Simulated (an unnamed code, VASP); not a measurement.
One calculation of GaO2, two programs

```
CELL_PARAMETERS angstrom
1.31509 0.75927 5.09182
-1.31509 0.75927 5.09182
0.00000 -1.51853 5.09182
ATOMIC_POSITIONS crystal
Ga 0.00000 0.00000 0.00000
O 0.74840 0.74840 0.74840
O 0.58490 0.58490 0.58490
```

Alike in both runs: task relaxation of cell and atoms; functional PBE; k mesh 6 × 6 × 6; occupations gaussian, width 0.1 eV; collinear spin.

|  | VASP | unnamed code |
| --- | --- | --- |
| version | VASP 6.6.1 | unnamed code |
| potentials or method | VASP PAW PBE potentials, release 64 (Ga_d, O), cutoff 600 eV | scalar-relativistic, plane waves, PAW |
| valence electrons in the cell | 25 | 25 |

|  | VASP | unnamed code | unnamed code less VASP |
| --- | --- | --- | --- |
| gap on the k mesh at the Fermi level, each at its own relaxed structure (eV) | 0.45 | 0.48 | +0.022 |
| net moment per atom (μB) | 0.33 | 0.33 | 0.000 |
| size of the moment on the site where the two differ most (μB) | 0.04 | 0.01 | -0.031 |
| relaxed volume (Å³/atom) | 13.30 | 13.45 | +0.151 |
| relaxed length of the cell vector where the two differ most in proportion (Å) | 5.415 | 5.488 | +0.0727 |

Site moments also hang on the region over which each program counts them.

The k mesh is coarse, so the values compare programs but aren't converged. Noted on VASP's run: the volume moved by over 15 %.

Time and hardware:

|  | VASP | unnamed code |
| --- | --- | --- |
| wall time | not given | 90 s |
| run on | 1 core | 1 thread |
| processor | AMD EPYC 9R45 (Zen 5) | Arm Neoverse V1 |
| launch command | `mpirun -np 1 vasp_std > vasp.out` | `dft run input.yaml --threads 1 --pin off --max-ram 2560MiB --backend cpu --events-out ev --progress --plain --runs-dir out` |

Each time is that of a single run on a host shared with other jobs, which can slow it. The unnamed code's time covers its whole relaxation, of 14 steps. The unnamed code was a development build. These times show the scale of the cost.
